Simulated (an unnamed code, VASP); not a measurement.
**Pd in VASP and in the unnamed code**

INCAR

```
SYSTEM = Pd
AGGAC = 1.0 ; AGGAX = 1.0
ALDAC = 0.0 ; ALDAX = 1.0
ALGO = Normal ; EDIFF = 1E-6
ENCUT = 520 ; GGA = B5
ISIF = 2 ; ISMEAR = -1
ISPIN = 2 ; LASPH = .True.
LCHARG = .True. ; LELF = .True.
LMAXMIX = 4 ; LORBIT = 11
LREAL = .False. ; LVHAR = .True.
LWAVE = .False. ; MAGMOM = 0.5 -0.5
NBANDS = 21 ; NELM = 150
PREC = Accurate ; SIGMA = 0.05
```

File KPOINTS:

```
k-points
0
Gamma
  18 18 13
  0 0 0
```

POSCAR

```
Pd
1.0
    2.8477610810      0.0000000000      0.0000000000
    0.0000000000      2.8477610810      0.0000000000
    0.0000000000      0.0000000000      4.0299217005
Pd
2
Direct
    1.0000000000      0.0000000000      0.0000000000
    0.5000000000      0.5000000000      0.5000000000
```

Input for the unnamed code:

```yaml
crystal:
  lattice:
    - [2.847761081, 0.0, 0.0]
    - [0.0, 2.847761081, 0.0]
    - [0.0, 0.0, 4.0299217005]
  atoms:
    - { symbol: Pd, position: [1.0, 0.0, 0.0], spin: 0.5 }
    - { symbol: Pd, position: [0.5, 0.5, 0.5], spin: -0.5 }
hamiltonian:
  xc: blyp
  pseudopotentials:
    kind: paw
    paw:
      Pd: "pseudopotentials/Pd.paw"
basis:
  ecutwfc: 420
  fft_grid_basis: typed
kpoints:
  mp_grid: { grid: [18, 18, 13], shift: [0, 0, 0] }
magnetization:
  spin_polarized: true
scf:
  occupations: { method: fermi_dirac, width: 0.05 }
```

Alike in both runs: task single point; functional BLYP; k mesh 18 × 18 × 13; occupations fermi-dirac, width 0.05 eV; collinear spin.

|  | VASP | unnamed code |
| --- | --- | --- |
| version | VASP 6.6.1 | unnamed code |
| potentials or method | VASP PAW PBE potentials, release 64 (Pd) | plane waves (420 eV) with PAW, scalar-relativistic |
| plane-wave cutoff (eV) | 520 | 420 |
| valence electrons in the cell | 20 | 36 |

```tsv
	VASP	unnamed code	unnamed code less VASP
net moment per atom (μB)	0.00	0.00	0.000
```

VASP's potentials were made for PBE, not for BLYP. VASP's potentials hold 20 valence electrons a cell and the unnamed code's 36, so a difference there can come from the potentials and not from the codes. The unnamed code's warnings: seeded moment not kept.
